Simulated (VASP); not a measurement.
# CdSe (P6_3mc) in VASP: phonons with r2SCAN

Aim: the phonons of CdSe with r2SCAN.

Program: VASP 6.6.1. These are calculated values, not measurements. Logs are shortened: lines on timing, memory, paths and dates and some standing lists are left out, and cuts for length are marked.

### 1 The cell of the first run

The structure is hexagonal, space group P6_3mc (No. 186). Conventional cell: a = 4.341 Å, b = 4.341 Å, c = 7.077 Å, α = 90.00°, β = 90.00°, γ = 120.00°. Cd (site symmetry 3m) has 4 Se at 2.66 Å within 3.5 Å. Se (site symmetry 3m) has 4 Cd at 2.66 Å within 3.5 Å.

### 2 Phonons, r2SCAN

File INCAR:

```
SYSTEM = CdSe
PREC     = Accurate       ! precision mode
ENCUT    = 520            ! plane-wave cutoff, eV
EDIFF    = 1E-8           ! SCF threshold, eV
ISMEAR   = 0              ! smearing method
SIGMA    = 0.01           ! smearing width, eV
LREAL    = .FALSE.        ! projectors in reciprocal space
LASPH    = .TRUE.         ! aspherical terms in the spheres
NELM     = 100            ! most SCF steps
ALGO     = Normal         ! electronic algorithm
ISIF     = 2              ! what is computed and relaxed
LWAVE    = .FALSE.        ! write WAVECAR
LCHARG   = .FALSE.        ! write CHGCAR
METAGGA  = R2SCAN         ! meta-GGA
LMIXTAU  = .TRUE.       
NBANDS   = 26             ! bands
IBRION   = 6              ! ionic algorithm
NFREE    = 2            
POTIM    = 0.015          ! step
NSW      = 1              ! ionic steps
```

File KPOINTS:

```
regular mesh
0
G
  6 6 4
  0 0 0
```

File POSCAR:

```
CdSe
1.0
    4.3406302294      0.0000000000      0.0000000000
   -2.1703151147      3.7590960471      0.0000000000
    0.0000000000      0.0000000000      7.0770640768
Cd Se
2 2
Direct
    0.6666666667      0.3333333333      0.4999581449
    0.3333333333      0.6666666667      0.9999581449
    0.6666666667      0.3333333333      0.8759018551
    0.3333333333      0.6666666667      0.3759018551
```

Potentials or basis: VASP PAW PBE potentials, release 64 (Cd, Se).

Started as:

```sh
cat potpaw_PBE.64/Cd/POTCAR potpaw_PBE.64/Se/POTCAR > POTCAR
mpirun -np 1 vasp_std > vasp.out
```

OUTCAR:

```text
SYSTEM = CdSe
   PREC = Accurate
   ENCUT = 520
   EDIFF = 1E-8
   ISMEAR = 0
   LREAL = .FALSE.
   LASPH = .TRUE.
   NELM = 100
   ISIF = 2
   METAGGA = R2SCAN
   IBRION = 6
   NFREE = 2
   POTIM = 0.015
   NSW = 1

 ion  position               nearest neighbor table
   1  0.667  0.333  0.500-   4 2.66   4 2.66   4 2.66   3 2.66
   2  0.333  0.667  1.000-   3 2.66   3 2.66   3 2.66   4 2.66
   3  0.667  0.333  0.876-   2 2.66   2 2.66   2 2.66   1 2.66
   4  0.333  0.667  0.376-   1 2.66   1 2.66   1 2.66   2 2.66

  LATTYP: Found a hexagonal cell.
 ALAT       =     4.3406302294
 C/A-ratio  =     1.6304231650

  Lattice vectors:

 A1 = (   4.3406302294,   0.0000000000,   0.0000000000)
 A2 = (  -2.1703151147,   3.7590960471,   0.0000000000)
 A3 = (   0.0000000000,   0.0000000000,   7.0770640768)

Analysis of symmetry for initial positions (statically):
=====================================================================
 Subroutine PRICEL returns:
 Original cell was already a primitive cell.

 Routine SETGRP: Setting up the symmetry group for a
 hexagonal supercell.

 Subroutine GETGRP returns: Found 12 space group operations
 (whereof  6 operations were pure point group operations)
 out of a pool of 24 trial point group operations.

The static configuration has the point symmetry C_3v.
 The point group associated with its full space group is C_6v.

Analysis of symmetry for dynamics (positions and initial velocities):
=====================================================================
 Subroutine PRICEL returns:
 Original cell was already a primitive cell.

 Routine SETGRP: Setting up the symmetry group for a
 hexagonal supercell.

 Subroutine GETGRP returns: Found 12 space group operations
 (whereof  6 operations were pure point group operations)
 out of a pool of 24 trial point group operations.

The dynamic configuration has the point symmetry C_3v.
 The point group associated with its full space group is C_6v.

 Subroutine INISYM returns: Found 12 space group operations
 (whereof  6 operations are pure point group operations),
 and found     1 'primitive' translations
[... 137 lines left out ...]

 Free energy of the ion-electron system (eV)
  ---------------------------------------------------
  ext. energy  EPLUGINS =         0.00000000
  ---------------------------------------------------
  free energy    TOTEN  =       -71.82981390 eV

  energy without entropy =      -71.82981390  energy(sigma->0) =      -71.82981390

------------------------ aborting loop because EDIFF is reached ----------------------------------------

  FORCE on cell =-STRESS in cart. coord.  units (eV):
  Direction    XX          YY          ZZ          XY          YZ          ZX
  --------------------------------------------------------------------------------------
  -------------------------------------------------------------------------------------
  Total        0.1742035      0.1742035      0.1757436      0.0000000      0.0000000     -0.0000000
  in kB        2.4170079      2.4170079      2.4383759      0.0000000      0.0000000     -0.0000000
  external PRESSURE =       2.4241305 kB  Pullay stress =       0.0000000 kB
[... 291 lines left out ...]
--------------------------------------- Ionic step        9  -------------------------------------------

 number of electron      36.0000001 magnetization

 Free energy of the ion-electron system (eV)
  ---------------------------------------------------
  ext. energy  EPLUGINS =         0.00000000
  ---------------------------------------------------
  free energy    TOTEN  =       -71.82905915 eV

  energy without entropy =      -71.82905915  energy(sigma->0) =      -71.82905915

 E-fermi :   0.4950     XC(G=0):  -9.2963

 val. band max:        0.4457270173   @ k =   0.0000   0.0000   0.0000
 cond. band min:       1.5358906706   @ k =   0.0000   0.0000   0.0000
 fundamental gap:      1.0901636532
 Fermi energy:         0.4949820454

 k-point     1 :       0.0000    0.0000    0.0000
  band No.  band energies     occupation
      1     -12.4339      2.00000
      2     -12.0701      2.00000
      3      -7.6375      2.00000
      4      -7.6245      2.00000
      5      -7.6244      2.00000
      6      -7.5542      2.00000
[... 716 lines left out ...]
  FREE ENERGIE OF THE ION-ELECTRON SYSTEM (eV)
  ---------------------------------------------------
  free  energy   TOTEN  =       -71.8290591548 eV

  energy  without entropy=      -71.8290591548  energy(sigma->0) =      -71.82905915

 INTERNAL STRAIN TENSORS FROM DISPLACED ATOMS
 ============================================

 INTERNAL STRAIN TENSOR FOR ION    1 for displacements in x,y,z  (eV/Angst):
          X           Y           Z          XY          YZ          ZX
  --------------------------------------------------------------------------------
  x     0.00000     0.00000    -0.00000     5.01357    -0.00000    -3.70538
  y     5.01357    -5.01357     0.00000     0.00000    -3.70538     0.00000
  z    -3.59658    -3.59658     6.92674    -0.00000     0.00000     0.00000

 INTERNAL STRAIN TENSOR FOR ION    4 for displacements in x,y,z  (eV/Angst):
          X           Y           Z          XY          YZ          ZX
  --------------------------------------------------------------------------------
  x     0.00000     0.00000     0.00000    -6.30062    -0.00000     3.70320
  y    -6.30062     6.30062    -0.00000     0.00000     3.70321     0.00000
  z     3.59744     3.59744    -6.94181     0.00000     0.00000     0.00000

 Eigenvectors and eigenvalues of the dynamical matrix
 ----------------------------------------------------

   1 f  =    5.562613 THz    34.950930 2PiTHz  185.548806 cm-1    23.005110 meV
             X         Y         Z           dx          dy          dz
      2.170315  1.253032  3.538236    -0.000000   -0.000000    0.265806
     -0.000000  2.506064  7.076768     0.000000    0.000000   -0.265806
      2.170315  1.253032  6.198814    -0.000000   -0.000000   -0.655246
     -0.000000  2.506064  2.660282     0.000000    0.000000    0.655246
[... 71 lines left out ...]
  12 f/i=    0.004295 THz     0.026985 2PiTHz    0.143261 cm-1     0.017762 meV
             X         Y         Z           dx          dy          dz
      2.170315  1.253032  3.538236    -0.397879   -0.368531    0.000000
     -0.000000  2.506064  7.076768    -0.397879   -0.368531    0.000000
      2.170315  1.253032  6.198814    -0.332883   -0.308329    0.000000
     -0.000000  2.506064  2.660282    -0.332883   -0.308329    0.000000

 ELASTIC MODULI CONTR FROM IONIC RELAXATION (kBar)
 Direction    XX          YY          ZZ          XY          YZ          ZX
 --------------------------------------------------------------------------------
 XX        -277.4051    118.0398    153.6112     -0.0000      0.0000     -0.0000
 YY         118.0398   -277.4051    153.6112      0.0000      0.0000      0.0000
 ZZ         153.6112    153.6112   -296.1299     -0.0000      0.0000     -0.0000
 XY          -0.0000      0.0000     -0.0000   -197.7225     -0.0000     -0.0000
 YZ          -0.0000     -0.0000      0.0000     -0.0000    -80.5431     -0.0000
 ZX          -0.0000      0.0000     -0.0000      0.0000     -0.0000    -80.5431
 --------------------------------------------------------------------------------
```

OSZICAR:

```text
N       E                     dE             d eps       ncg     rms          rms(c)
DAV:   1     0.176506450972E+03    0.17651E+03   -0.17405E+04  1092   0.127E+03
DAV:   2    -0.681011699479E+02   -0.24461E+03   -0.23647E+03  1174   0.314E+02
DAV:   3    -0.814840437696E+02   -0.13383E+02   -0.13305E+02  1320   0.739E+01
[... 155 lines left out ...]
DAV:   8    -0.718290589057E+02   -0.11404E-05   -0.44508E-07  1272   0.434E-03    0.151E-03
DAV:   9    -0.718290590330E+02   -0.12729E-06   -0.12011E-07  1298   0.224E-03    0.334E-04
DAV:  10    -0.718290591252E+02   -0.92188E-07   -0.92775E-08  1262   0.245E-03    0.480E-04
DAV:  11    -0.718290591538E+02   -0.28614E-07   -0.83294E-09   944   0.728E-04    0.305E-04
DAV:  12    -0.718290591548E+02   -0.98498E-09   -0.97692E-10   642   0.195E-04
   9 F= -.71829059E+02 E0= -.71829059E+02  d E =-.227889E-14
```

Run time: 28 min. Hardware: 1 thread of Intel Xeon 6975P-C (Granite Rapids), shared host; peak memory 0.48 GiB.

Results:

- Highest phonon frequency at Γ, LO-TO splitting left out: 186 cm⁻¹

Phonon frequencies in cm⁻¹ (negative: imaginary):
| q point | frequencies |
| --- | --- |
| (0.000, 0.000, 0.000) | 0 0 0 33 33 123 163 167 167 170 170 186 |

Caveat: the PAW data sets were made with another functional, which shifts forces and pressure a little.
